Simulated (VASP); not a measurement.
Wanted: the native input for a VASP 6.6.1 run.

* Task: electric field gradients
* Functional: PBEsol
* Potentials or basis: VASP PAW PBE potentials, release 64 (Mo_sv)
* Cutoff: 400 eV
* k mesh: 16 × 16 × 16
* Occupations: fermi-dirac, width 0.03 eV
* Spin: no spin polarisation
* Dipole correction: no
* Further INCAR settings: ALGO = Normal; EDIFF = 1e-08; NBANDS = 13

The structure of Mo lies in POSCAR:

```
Mo
1.0
   -1.5800313575      1.5800313575      1.5800313575
    1.5800313575     -1.5800313575      1.5800313575
    1.5800313575      1.5800313575     -1.5800313575
Mo
1
Direct
    0.0000000000      0.0000000000      0.0000000000
```

One way to write it, as run:

INCAR

```
PREC = Accurate ; ENCUT = 400
EDIFF = 1E-8 ; ISMEAR = -1
SIGMA = 0.03 ; LREAL = False
LASPH = True ; NELM = 120
ALGO = Normal ; ISIF = 2
LWAVE = False ; LCHARG = False
GGA = PS ; LEFG = True
NBANDS = 13 ; GGA_COMPAT = False
```

KPOINTS

```
Automatic mesh
0
Gamma
  16 16 16
```

Potentials or basis: VASP PAW PBE potentials, release 64 (Mo_sv).

Command:

```console
$ cat potpaw_PBE.64/Mo_sv/POTCAR > POTCAR
$ mpirun -np 1 vasp_std > vasp.out
```

Results of the run:

- Pressure: -8.2 GPa
- Band gap on the k mesh: zero (bands 7 and 8 overlap by 5.31 eV)
- Largest electric field gradient by atom: under 0.05 V/Å² on every atom

Caveat: the cell stands under tension; the PAW data sets were made with another functional, which shifts forces and pressure a little.

Run time: 7.3 s on 1 thread of Intel(R) Xeon(R) 6975P-C (Granite Rapids), on a shared host, peak memory 0.13 GiB.
